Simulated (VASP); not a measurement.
Input of a VASP 6.6.1 run:

The input INCAR:

```
SYSTEM = CuAu
PREC = Accurate
ENCUT = 520
EDIFF = 1E-6
ISMEAR = 0
SIGMA = 0.15
LREAL = .False.
LASPH = .True.
NELM = 100
ALGO = Fast
ISIF = 2
LWAVE = .False.
LCHARG = .False.
GGA = CA
NBANDS = 18
```

KPOINTS

```
Automatic mesh
0
Gamma
  18 18 14
  0 0 0
```

File POSCAR:

```
CuAu
1.0
    2.9400000000      0.0000000000      0.0000000000
    0.0000000000      2.9400000000      0.0000000000
    0.0000000000      0.0000000000      3.8535000000
Cu Au
1 1
Direct
    0.5000000000      0.5000000000      0.5000000000
    0.0000000000      0.0000000000      0.0000000000
```

Potentials or basis: VASP PAW LDA potentials, release 64 (Cu, Au).

Launch:

```console
$ cat potpaw_LDA.64/Cu/POTCAR potpaw_LDA.64/Au/POTCAR > POTCAR
$ mpirun -np 1 vasp_std > vasp.out
```

Question: What does it give for the band gap on the k mesh?

Answer: Zero (bands 11 and 12 overlap by 6.47 eV).

Question: Predict the pressure.

Answer: -21.3 GPa.

Stress tensor (GPa, compression positive):
```
-21.23   0.00   0.00
  0.00 -21.23   0.00
  0.00   0.00 -21.31
```

Caveat: the cell differs from its parent crystal (strain +0.050 along x and y, +0.050 along z); the cell stands under tension; spin-orbit coupling is left out, which moves the levels of the heavy elements.

Cost: the LDA single point behind this (2 atoms in its input) took 3.5 min of wall time on one MPI rank of Intel Xeon 8481C. The host was shared, so the time is rough.
